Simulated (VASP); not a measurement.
# P15W8 (a cell with a defect) in VASP: notebook, part 2 of 2

VASP 6.6.1.

## (3) Single point, PBE

The input, INCAR:

```
SYSTEM = P15W8
ALGO = Normal ; EDIFF = 1E-6
ENCUT = 400 ; GGA = PE
GGA_COMPAT = .False. ; ISIF = 2
ISMEAR = -1 ; LASPH = .True.
LCHARG = .False. ; LREAL = .False.
LWAVE = .False. ; NBANDS = 110
NELM = 120 ; PREC = Accurate
SIGMA = 0.1
```

The input, KPOINTS:

```
k-points
0
Gamma
  2 3 2
  0 0 0
```

The input, POSCAR:

```
P15W8
1.0
    6.3144840000      0.0000000000      0.0000000000
    1.5786210000     -5.5664480000      0.0000000000
    0.0000000000      0.0000000000     -9.9223320000
P W
15 8
Direct
    0.2144893853      0.1393420005      0.4391090723
    0.2889587937      0.8536718568      0.1857688293
    0.1495370528      0.4072767769      0.0988477306
    0.3539854637      0.5947719264      0.3474150028
    0.2124691385      0.1434036571      0.9357254928
    0.2840238169      0.8603003208      0.6914777695
    0.1504048896      0.4015661334      0.5988191082
    0.3542682229      0.5912267572      0.8527056946
    0.7144932310      0.1442480016      0.4410933841
    0.7854883107      0.8526401396      0.1855366259
    0.6574862211      0.3636938673      0.0841139966
    0.8489478892      0.5931633602      0.3473076692
    0.7847874566      0.8670954979      0.6977687302
    0.6486055915      0.4080050689      0.6012997751
    0.8506752785      0.5944717349      0.8505211275
    0.0454192313      0.8155770071     -0.0000937280
    0.4563422896      0.1825776510      0.2461809381
    0.0459726214      0.8147969765      0.4979894847
    0.4505236868      0.1870438743      0.7469793391
    0.5467246921      0.8169843678     -0.0028956902
    0.9525236420      0.1803907986      0.2468431816
    0.5469435398      0.8165891427      0.4990638289
    0.9574187696      0.1888879587      0.7458959245
```

Potentials or basis: VASP PAW PBE potentials, release 64 (P, W_sv).

Run with:

```bash
$ cat potpaw_PBE.64/P/POTCAR potpaw_PBE.64/W_sv/POTCAR > POTCAR
$ mpirun -np 1 vasp_std > vasp.out
```

OUTCAR:

```text
SYSTEM = P15W8
   EDIFF = 1E-6
   ENCUT = 400
   GGA = PE
   ISIF = 2
   ISMEAR = -1
   LASPH = .True.
   LREAL = .False.
   NELM = 120
   PREC = Accurate

 ion  position               nearest neighbor table
   1  0.214  0.139  0.439-   7 2.15  18 2.47  22 2.47  21 2.49  17 2.50   6 2.95
   2  0.289  0.854  0.186-   4 2.16  16 2.45  20 2.45  17 2.49  21 2.50
   3  0.150  0.407  0.099-   5 2.19  16 2.48  17 2.49  21 2.51
   4  0.354  0.595  0.347-   2 2.16  22 2.50  17 2.50  18 2.51
   5  0.212  0.143  0.936-   3 2.19  23 2.45  19 2.46  16 2.49  20 2.49   6 2.89
   6  0.284  0.860  0.691-   8 2.19  23 2.45  19 2.46  18 2.50  22 2.50   5 2.89   1 2.95
[... 1115 lines left out ...]
  Total        8.1499820      0.4461067      2.6748079     -0.2271377     -0.8978700      0.4116488
  in kB       37.4401394      2.0493662     12.2877793     -1.0434463     -4.1247180      1.8910704
  external PRESSURE =      17.2590949 kB  Pullay stress =       0.0000000 kB

 VOLUME and BASIS-vectors are now :
 -----------------------------------------------------------------------------
  energy-cutoff  :      400.00
  volume of cell :      348.76
      direct lattice vectors                 reciprocal lattice vectors
     6.314484000  0.000000000  0.000000000     0.158366068  0.044911944  0.000000000
     1.578621000 -5.566448000  0.000000000     0.000000000 -0.179647775  0.000000000
     0.000000000  0.000000000 -9.922332000     0.000000000  0.000000000 -0.100782760

 POSITION                                       TOTAL-FORCE (eV/Angst)
 -----------------------------------------------------------------------------------
      1.57436     -0.77564     -4.35699         0.000276     -0.046475     -0.004928
      3.17225     -4.75192     -1.84326        -0.020439      0.041097     -0.040421
      1.58719     -2.26709     -0.98080        -0.001974      0.031202      0.039047
      3.17415     -3.31077     -3.44717        -0.011811     -0.026205      0.019207
      1.56801     -0.79825     -9.28458         0.029290      0.016221     -0.025795
      3.15155     -4.78882     -6.86107         0.003901      0.025047     -0.010559
[... 15 lines left out ...]
      4.74275     -4.54550     -4.95188         0.003977      0.016877      0.011404
      6.34379     -1.05143     -7.40103         0.004920      0.011085     -0.006845
 -----------------------------------------------------------------------------------
    total drift:                                0.000051      0.001124     -0.000950

  FREE ENERGIE OF THE ION-ELECTRON SYSTEM (eV)
  ---------------------------------------------------
  free  energy   TOTEN  =      -190.5515504859 eV

  energy  without entropy=     -190.2799273198  energy(sigma->0) =     -190.41573890
```

OSZICAR:

```text
N       E                     dE             d eps       ncg     rms          rms(c)
DAV:   1     0.185451835171E+04    0.18545E+04   -0.86193E+04  1880   0.144E+03
DAV:   2    -0.480968927216E+02   -0.19026E+04   -0.18499E+04  1950   0.448E+02
DAV:   3    -0.193034549508E+03   -0.14494E+03   -0.14002E+03  2180   0.116E+02
DAV:   4    -0.198381358506E+03   -0.53468E+01   -0.52552E+01  2064   0.206E+01
DAV:   5    -0.198545034725E+03   -0.16368E+00   -0.16241E+00  2152   0.357E+00    0.671E+01
DAV:   6    -0.191661694472E+03    0.68833E+01   -0.49238E+01  2232   0.208E+01    0.244E+01
DAV:   7    -0.191453927937E+03    0.20777E+00   -0.15133E+01  2144   0.102E+01    0.138E+01
DAV:   8    -0.190926079074E+03    0.52785E+00   -0.85500E+00  2272   0.763E+00    0.569E+00
DAV:   9    -0.190555645740E+03    0.37043E+00   -0.26974E+00  2250   0.420E+00    0.140E+00
DAV:  10    -0.190553374474E+03    0.22713E-02   -0.14356E-01  2040   0.137E+00    0.949E-01
DAV:  11    -0.190551717401E+03    0.16571E-02   -0.20174E-02  2224   0.635E-01    0.516E-01
DAV:  12    -0.190551793265E+03   -0.75864E-04   -0.78936E-03  2192   0.373E-01    0.304E-01
DAV:  13    -0.190551668128E+03    0.12514E-03   -0.28777E-03  2200   0.234E-01    0.184E-01
DAV:  14    -0.190551580951E+03    0.87177E-04   -0.66389E-04  2200   0.123E-01    0.891E-02
DAV:  15    -0.190551548555E+03    0.32397E-04   -0.22724E-04  2208   0.733E-02    0.342E-02
DAV:  16    -0.190551551308E+03   -0.27533E-05   -0.45842E-05  2128   0.291E-02    0.173E-02
DAV:  17    -0.190551551071E+03    0.23751E-06   -0.11545E-05  2064   0.151E-02    0.105E-02
DAV:  18    -0.190551550486E+03    0.58467E-06   -0.45261E-06  1488   0.101E-02
   1 F= -.19055155E+03 E0= -.19041574E+03  d E =-.271623E+00
```

Wall time 5.5 min (1 thread of Oxide Virtual Turin-like, shared host); peak memory 0.37 GiB.

Results:

| Quantity | Value |
| --- | --- |
| Free energy | -190.5516 eV |
| Pressure | 1.7 GPa |
| Largest force | 0.342 eV/Å |
| Band gap on the k mesh | zero (an odd number of electrons rules out a gap without spin polarisation) |

Forces on the atoms (eV/Å):
```
P    0.000 -0.046 -0.005
P   -0.020  0.041 -0.040
P   -0.002  0.031  0.039
P   -0.012 -0.026  0.019
P    0.029  0.016 -0.026
P    0.004  0.025 -0.011
P   -0.001  0.041  0.033
P   -0.016  0.010  0.052
P    0.007 -0.037 -0.025
P   -0.008  0.021  0.006
P    0.010 -0.308 -0.149
P    0.009 -0.038  0.029
P   -0.004  0.033 -0.030
P    0.005  0.042  0.040
P    0.007  0.001  0.047
W    0.011  0.018  0.021
W   -0.008  0.004  0.007
W   -0.005  0.003 -0.003
W   -0.008 -0.001  0.018
W   -0.023  0.150 -0.032
W    0.016 -0.008  0.004
W    0.004  0.017  0.011
W    0.005  0.011 -0.007
```

Caveat: the k points lie up to 0.52 Å⁻¹ apart, too coarse for converged energies and pressures of a metal; spin-orbit coupling is left out, which moves the levels of the heavy elements; an odd number of electrons without spin polarisation forces a metal; a magnetic or distorted state may lie lower.

## (4) Single point, PBE

The input, INCAR:

```
SYSTEM = P15W8
  PREC = Accurate
  ENCUT = 400
  EDIFF = 1E-6
  ISMEAR = -1
  SIGMA = 0.1
  LREAL = .FALSE.
  LASPH = .TRUE.
  NELM = 120
  ALGO = Normal
  ISIF = 2
  LWAVE = .FALSE.
  LCHARG = .TRUE.
  GGA = PE
  LELF = .TRUE.
  LVHAR = .TRUE.
  NBANDS = 110
  GGA_COMPAT = .FALSE.
```

The input, KPOINTS:

```
regular mesh
0
G
  2 3 2
  0 0 0
```

The input, POSCAR:

```
P15W8
1.0
    6.3144840000      0.0000000000      0.0000000000
    1.5786210000     -5.5664480000      0.0000000000
    0.0000000000      0.0000000000     -9.9223320000
P W
15 8
Direct
    0.2147673873      0.1371017927      0.4340551193
    0.2907088583      0.8551289799      0.1862347480
    0.1488720365      0.4082017833      0.1003757988
    0.3596861468      0.5878197371      0.3459556685
    0.2111794553      0.1504323763      0.9394331897
    0.2828396520      0.8632715153      0.6908528156
    0.1504756636      0.3971724877      0.5980701916
    0.3539927367      0.5979152235      0.8515584844
    0.7161915275      0.1414988517      0.4381445813
    0.7830221271      0.8523162347      0.1881995079
    0.7059000689      0.1811025631     -0.0286983947
    0.8472349526      0.5858685826      0.3467356263
    0.7850253908      0.8614143166      0.6932427780
    0.6485058302      0.4042910308      0.5995344643
    0.8482469454      0.5970072836      0.8519268454
    0.0425652558      0.8223768550     -0.0012566602
    0.4574464244      0.1769239558      0.2477817715
    0.0486058603      0.8068479217      0.4963573079
    0.4561446415      0.1874920955      0.7510823061
    0.5431080661      0.8365135181     -0.0084117322
    0.9556131504      0.1730079936      0.2469025427
    0.5471507639      0.8112176742      0.4985128496
    0.9496814328      0.1881729606      0.7512487992
```

Potentials or basis: VASP PAW PBE potentials, release 64 (P, W_sv).

Run with:

```bash
$ cat potpaw_PBE.64/P/POTCAR potpaw_PBE.64/W_sv/POTCAR > POTCAR
$ mpirun -np 1 vasp_std > vasp.out
```

OUTCAR:

```text
SYSTEM = P15W8
   PREC = Accurate
   ENCUT = 400
   EDIFF = 1E-6
   ISMEAR = -1
   LREAL = .FALSE.
   LASPH = .TRUE.
   NELM = 120
   ISIF = 2
   GGA = PE

 ion  position               nearest neighbor table
   1  0.215  0.137  0.434-   7 2.18  21 2.45  17 2.45  22 2.49  18 2.50   2 2.92
   2  0.291  0.855  0.186-   4 2.17  17 2.45  21 2.47  16 2.47  20 2.49   1 2.92   5 2.95
   3  0.149  0.408  0.100-   5 2.15  17 2.51  16 2.52  21 2.52
   4  0.360  0.588  0.346-   2 2.17  17 2.49  22 2.49  18 2.52
   5  0.211  0.150  0.939-   3 2.15  20 2.43  23 2.46  19 2.47  16 2.49   6 2.94   2 2.95
   6  0.283  0.863  0.691-   8 2.17  23 2.48  19 2.49  22 2.50  18 2.51   5 2.94
   7  0.150  0.397  0.598-   1 2.18  23 2.49  18 2.49  19 2.49
   8  0.354  0.598  0.852-   6 2.17  20 2.48  19 2.49  16 2.51
   9  0.716  0.141  0.438-  14 2.17  21 2.46  17 2.47  22 2.50  18 2.50  10 2.96
  10  0.783  0.852  0.188-  12 2.16  17 2.45  21 2.46  16 2.47  20 2.49  11 2.83   9 2.96
  11  0.706  0.181  0.971-  20 2.49  16 2.55  23 2.68  19 2.69  10 2.83  21 3.15  17 3.16
  12  0.847  0.586  0.347-  10 2.16  22 2.49  21 2.50  18 2.52
  13  0.785  0.861  0.693-  15 2.16  23 2.46  19 2.46  22 2.51  18 2.53
  14  0.649  0.404  0.600-   9 2.17  22 2.48  19 2.48  23 2.48
  15  0.848  0.597  0.852-  13 2.16  20 2.47  23 2.49  16 2.49
  16  0.043  0.822  0.999-  10 2.47   2 2.47   5 2.49  15 2.49   8 2.51   3 2.52  11 2.55  20 3.13
                            21 3.14  20 3.18  23 3.19
  17  0.457  0.177  0.248-  10 2.45   1 2.45   2 2.45   9 2.47   4 2.49   3 2.51  21 3.14  11 3.16
                            20 3.17  21 3.18  22 3.21
  18  0.049  0.807  0.496-   7 2.49   1 2.50   9 2.50   6 2.51   4 2.52  12 2.52  13 2.53  22 3.16
                            22 3.16  21 3.21  23 3.30
  19  0.456  0.187  0.751-  13 2.46   5 2.47  14 2.48   6 2.49   8 2.49   7 2.49  11 2.69  20 3.08
                            23 3.12  23 3.20  22 3.27
  20  0.543  0.837  0.992-   5 2.43  15 2.47   8 2.48  10 2.49   2 2.49  11 2.49  19 3.08  16 3.13
                            17 3.17  16 3.18
  21  0.956  0.173  0.247-   1 2.45   9 2.46  10 2.46   2 2.47  12 2.50   3 2.52  17 3.14  16 3.14
                            11 3.15  17 3.18  18 3.21
  22  0.547  0.811  0.499-  14 2.48   4 2.49   1 2.49  12 2.49   6 2.50   9 2.50  13 2.51  18 3.16
                            18 3.16  17 3.21  19 3.27
  23  0.950  0.188  0.751-  13 2.46   5 2.46  14 2.48   6 2.48  15 2.49   7 2.49  11 2.68  19 3.12
                            16 3.19  19 3.20  18 3.30

  LATTYP: Found a simple monoclinic cell.
 ALAT       =     5.7859647077
 B/A-ratio  =     1.7148967374
 C/A-ratio  =     1.0913450598
 COS(beta)  =    -0.2728362650

  Lattice vectors:

 A1 = (   1.5786210000,  -5.5664480000,   0.0000000000)
 A2 = (   0.0000000000,   0.0000000000,   9.9223320000)
 A3 = (  -6.3144840000,   0.0000000000,   0.0000000000)

Analysis of symmetry for initial positions (statically):
=====================================================================
 Subroutine PRICEL returns:
 Original cell was already a primitive cell.

 Routine SETGRP: Setting up the symmetry group for a
 simple monoclinic supercell.

 Subroutine GETGRP returns: Found  1 space group operations
 (whereof  1 operations were pure point group operations)
 out of a pool of  4 trial point group operations.

The static configuration has the point symmetry C_1 .

Analysis of symmetry for dynamics (positions and initial velocities):
=====================================================================
 Subroutine PRICEL returns:
 Original cell was already a primitive cell.

 Routine SETGRP: Setting up the symmetry group for a
 simple monoclinic supercell.

 Subroutine GETGRP returns: Found  1 space group operations
[... 107 lines left out ...]
  0.500000 -0.000000  0.500000      1.000000
  0.000000  0.333333  0.500000      2.000000
  0.500000  0.333333  0.500000      2.000000
   k-points           NKPTS =      8   k-points in BZ     NKDIM =      8   number of bands    NBANDS=    110
   number of dos      NEDOS =    301   number of ions     NIONS =     23
   total plane-waves  NPLWV = 117600
   dimension x,y,z NGX =    42 NGY =   40 NGZ =   70
   dimension x,y,z NGXF=    84 NGYF=   80 NGZF=  140
   ions per type =              15   8
   NGX,Y,Z   is equivalent  to a cutoff of  11.06, 11.49, 11.73 a.u.
   NGXF,Y,Z  is equivalent  to a cutoff of  22.12, 22.99, 23.46 a.u.
 SYSTEM =  P15W8
   PREC   = accura    normal or accurate (medium, high low for compatibility)
   ISTART =      0    job   : 0-new  1-cont  2-samecut
   ICHARG =      2    charge: 1-file 2-atom 10-const
   ISPIN  =      1    spin polarized calculation?
   LNONCOLLINEAR =      F non collinear calculations
   LSORBIT =      F    spin-orbit coupling
   LASPH  =      T    aspherical Exc in radial PAW
   ENCUT  =  400.0 eV  29.40 Ry    5.42 a.u.  10.30  9.44 16.18*2*pi/ulx,y,z
   NELM   =    120;   NELMIN=  2; NELMDL= -5     # of ELM steps
   EDIFF  = 0.1E-05   stopping-criterion for ELM
   LREAL  =      F    real-space projection
[... 7 lines left out ...]
   TEBEG  =    0.0;   TEEND  =   0.0 temperature during run
   PSTRESS=    0.0 pullay stress
   NELECT =     187.0000    total number of electrons
   NUPDOWN=      -1.0000    fix difference up-down
   EMIN   =  10.00;   EMAX   =-10.00  energy-range for DOS
   EFERMI =   0.00;   METHOD = LEGACY
   ISMEAR =    -1;   SIGMA  =   0.10  broadening in eV -4-tet -1-fermi 0-gaus
   EFERMI_NEDOS =   21; number of points for ismear=-14 and -15
   IALGO  =     38    algorithm
   IMIX   =      4    mixing-type and parameters
     AMIX     =   0.40;   BMIX     =  1.00
     AMIX_MAG =   1.60;   BMIX_MAG =  1.00
  volume/ion in A,a.u.               =      15.16       102.33
  Fermi-wavevector in a.u.,A,eV,Ry     =   1.329981  2.513300 24.066658  1.768849
  Thomas-Fermi vector in A             =   2.459102
   LORBIT       =      0    0 simple, 1 ext, 2 COOP (PROOUT), +10 PAW based schemes
   GGA     = PE    functional components
   LHFCALC =     F    Hartree Fock is set to
   AEXX    =    0.0000 exact exchange contribution
   IVDW    =     0    specifies the selected vdW correction
   LEPSILON=     F    determine dielectric tensor
   LRPA    =     F    only Hartree local field effects (RPA)
 non-spin polarized calculation
  energy-cutoff  :      400.00
  volume of cell :      348.76
 maximum number of plane-waves:      6352
 NGX is ok and might be reduce to    42
   NGX = 21   NGY = 19   NGZ = 33

 number of electron     186.9999999 magnetization

 Free energy of the ion-electron system (eV)
  ---------------------------------------------------
  ext. energy  EPLUGINS =         0.00000000
  ---------------------------------------------------
  free energy    TOTEN  =      -190.80574395 eV

  energy without entropy =     -190.51866577  energy(sigma->0) =     -190.66220486

 E-fermi :  10.0591     XC(G=0): -12.0193

 val. band max:       10.0234313861   @ k =   0.0000   0.3333   0.0000
 cond. band min:      10.0866493496   @ k =   0.0000   0.0000   0.5000
 fundamental gap:      0.0632179634
 Fermi energy:        10.0591091795

 k-point     1 :       0.0000    0.0000    0.0000
  band No.  band energies     occupation
      1     -64.1438      2.00000
      2     -64.0954      2.00000
      3     -64.0850      2.00000
      4     -64.0715      2.00000
      5     -64.0623      2.00000
      6     -64.0180      2.00000
[... 853 lines left out ...]
    104      12.4271      0.00000
    105      12.6325      0.00000
 [bands above 105 left out]

------------------------ aborting loop because EDIFF is reached ----------------------------------------

  FORCE on cell =-STRESS in cart. coord.  units (eV):
  Direction    XX          YY          ZZ          XY          YZ          ZX
  --------------------------------------------------------------------------------------
  -------------------------------------------------------------------------------------
  Total        7.3673069      6.7121821     -3.2265193      0.2448952     -3.9641343     -0.2457709
  in kB       33.8446141     30.8350412    -14.8222820      1.1250220    -18.2108059     -1.1290451
  external PRESSURE =      16.6191244 kB  Pullay stress =       0.0000000 kB

 VOLUME and BASIS-vectors are now :
 -----------------------------------------------------------------------------
  energy-cutoff  :      400.00
  volume of cell :      348.76
      direct lattice vectors                 reciprocal lattice vectors
     6.314484000  0.000000000  0.000000000     0.158366068  0.044911944  0.000000000
     1.578621000 -5.566448000  0.000000000     0.000000000 -0.179647775  0.000000000
     0.000000000  0.000000000 -9.922332000     0.000000000  0.000000000 -0.100782760

 POSITION                                       TOTAL-FORCE (eV/Angst)
 -----------------------------------------------------------------------------------
      1.57258     -0.76317     -4.30684        -0.001389     -0.025225     -0.020381
      3.18560     -4.76003     -1.84788         0.002453      0.030858     -0.030155
      1.58445     -2.27223     -0.99596        -0.000951      0.025200      0.032673
      3.19918     -3.27207     -3.43269         0.002097     -0.023264      0.026456
      1.57096     -0.83737     -9.32137         0.002063     -0.027403     -0.035297
      3.14876     -4.80536     -6.85487        -0.002681      0.032940     -0.025980
[... 15 lines left out ...]
      4.73558     -4.51560     -4.94641         0.003162      0.001792      0.006049
      6.29380     -1.04746     -7.45414        -0.002026     -0.006871     -0.003613
 -----------------------------------------------------------------------------------
    total drift:                               -0.000032     -0.000669     -0.001657

  FREE ENERGIE OF THE ION-ELECTRON SYSTEM (eV)
  ---------------------------------------------------
  free  energy   TOTEN  =      -190.8057439521 eV

  energy  without entropy=     -190.5186657673  energy(sigma->0) =     -190.66220486
```

Run time: 8.9 min. Hardware: 1 thread of Oxide Virtual Turin-like, shared host; peak memory 0.37 GiB.

What came out:

```
Free energy            : -190.8057 eV
Pressure               : 1.7 GPa
Largest force          : 0.045 eV/Å
Band gap on the k mesh : zero (an odd number of electrons rules out a gap without spin polarisation)
```

Forces in eV/Å, atoms in the order of the input:
```
P   -0.001 -0.025 -0.020
P    0.002  0.031 -0.030
P   -0.001  0.025  0.033
P    0.002 -0.023  0.026
P    0.002 -0.027 -0.035
P   -0.003  0.033 -0.026
P   -0.002  0.026  0.029
P   -0.002 -0.023  0.027
P    0.004 -0.028 -0.033
P   -0.003  0.036 -0.025
P   -0.001  0.000 -0.002
P    0.001 -0.025  0.026
P    0.000  0.030 -0.032
P    0.000  0.025  0.028
P    0.002 -0.026  0.030
W   -0.001  0.005  0.001
W    0.001 -0.007 -0.004
W    0.001 -0.001  0.004
W    0.002 -0.007  0.000
W    0.003 -0.003  0.003
W   -0.006 -0.011 -0.002
W    0.003  0.002  0.006
W   -0.002 -0.007 -0.004
```

Caveat: the k points lie up to 0.52 Å⁻¹ apart, too coarse for converged energies and pressures of a metal; spin-orbit coupling is left out, which moves the levels of the heavy elements; an odd number of electrons without spin polarisation forces a metal; a magnetic or distorted state may lie lower.

## (5) Summary

| cell | gap on the mesh (eV) | pressure (GPa) | largest force (eV/Å) |
| --- | --- | --- | --- |
| as given, atomic positions A | none | 2.4 | 0.05 |
| as given, atomic positions B | none | 1.7 | 0.34 |
| as given, atomic positions C | none | 1.7 | 0.04 |

Alike in all rows: task single point; level PBE; potentials or basis VASP PAW PBE potentials, release 64 (P, W_sv); no spin polarisation; k mesh 2 × 3 × 2; cutoff (eV) 400; smearing fermi-dirac 0.1 eV.

Caveats: all runs use coarse meshes; spin-orbit coupling is left out, which moves the levels of the heavy elements; an odd number of electrons without spin polarisation forces a metal; a magnetic or distorted state may lie lower.

Total energies depend on the potentials used, so only differences within one code and one set of settings carry meaning.

The gap in the log of VASP goes by the Fermi energy; the results here count the filled bands.